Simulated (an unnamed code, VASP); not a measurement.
**BiO4: VASP beside the unnamed code**

INCAR

```
SYSTEM = BiO4
  ALGO = Normal
  EDIFF = 1E-6
  EDIFFG = -0.04
  ENCUT = 600
  GGA = PE
  IBRION = 2
  ISIF = 3
  ISMEAR = 0
  LASPH = .TRUE.
  LCHARG = .FALSE.
  LREAL = .FALSE.
  LWAVE = .FALSE.
  NELM = 60
  NSW = 90
  PREC = Accurate
  SIGMA = 0.1
```

Contents of KPOINTS:

```
k-points
0
G
  6 6 6
  0 0 0
```

Contents of POSCAR:

```
BiO4
1.0
   -1.9072902900      1.9072902900      4.6835989800
    1.9072902900     -1.9072902900      4.6835989800
    1.9072902900      1.9072902900     -4.6835989800
Bi O
1 4
Direct
    0.0000000000      0.0000000000      0.0000000000
    0.2500000000      0.7500000000      0.5000000000
    0.7500000000      0.2500000000      0.5000000000
    0.3847291800      0.3847291800      0.0000000000
    0.6152708200      0.6152708200      0.0000000000
```

Input for the unnamed code:

```yaml
crystal:
  lattice:
    - [-1.90729029, 1.90729029, 4.68359898]
    - [1.90729029, -1.90729029, 4.68359898]
    - [1.90729029, 1.90729029, -4.68359898]
  atoms:
    - { symbol: Bi, position: [0.0, 0.0, 0.0] }
    - { symbol: O, position: [0.25, 0.75, 0.5] }
    - { symbol: O, position: [0.75, 0.25, 0.5] }
    - { symbol: O, position: [0.38472918, 0.38472918, 0.0] }
    - { symbol: O, position: [0.61527082, 0.61527082, 0.0] }
basis:
  ecutwfc: 420
kpoints:
  mp_grid: { grid: [6, 6, 6] }
hamiltonian:
  xc: pbe
scf:
  occupations: { method: gaussian, width: 0.1 }
  lower_state_search: "off"
output:
  forces: true
  stress: true
  eigenvalues: true
relax:
  adjacent_minimum: "off"
  f_tol: 0.04
  max_steps: 70
  cell: { stress_tol: 0.4 }
```

Change from the starting cell: species swapped into the CaGa4 type (I4/mmm, No. 139).

Alike in both runs: task relaxation of cell and atoms; functional PBE; k mesh 6 × 6 × 6; occupations gaussian, width 0.1 eV; no spin polarisation.

|  | VASP | unnamed code |
| --- | --- | --- |
| version | VASP 6.6.1 | unnamed code |
| potentials or method | VASP PAW PBE potentials, release 64 (Bi_d, O) | scalar-relativistic, plane waves, PAW |
| plane-wave cutoff (eV) | 600 | 420 |
| valence electrons in the cell | 39 | 39 |

|  | VASP | unnamed code | unnamed code less VASP |
| --- | --- | --- | --- |
| gap on the k mesh at the Fermi level, each at its own relaxed structure (eV) | none | none | - |
| relaxed volume (Å³/atom) | 11.69 | 11.69 | -0.003 |
| relaxed length of the cell vector where the two differ most in proportion (Å) | 4.377 | 4.377 | -0.0004 |

A gap of «none» marks a metal or a gap that the smearing closes.

The k mesh is coarse, so the values compare programs but aren't converged. Neither program's run includes spin-orbit coupling.

How long it took:

|  | VASP | unnamed code |
| --- | --- | --- |
| wall time | not given | 88 s |
| run on | 1 core | 1 thread |
| processor | Intel Xeon 6975P-C (Granite Rapids) | Intel Xeon at 2.5 GHz (Skylake/Cascade Lake) |
| launch command | `mpirun -np 1 vasp_std > vasp.out` | `dft run input.yaml --threads 1 --pin off --max-ram 2560MiB --backend cpu --events-out ev --progress --plain --runs-dir out` |

Each time is that of a single run on a shared host, so it is rough. The unnamed code's time covers its whole relaxation, of 15 steps. The unnamed code was a development build. These times show the scale of the cost.
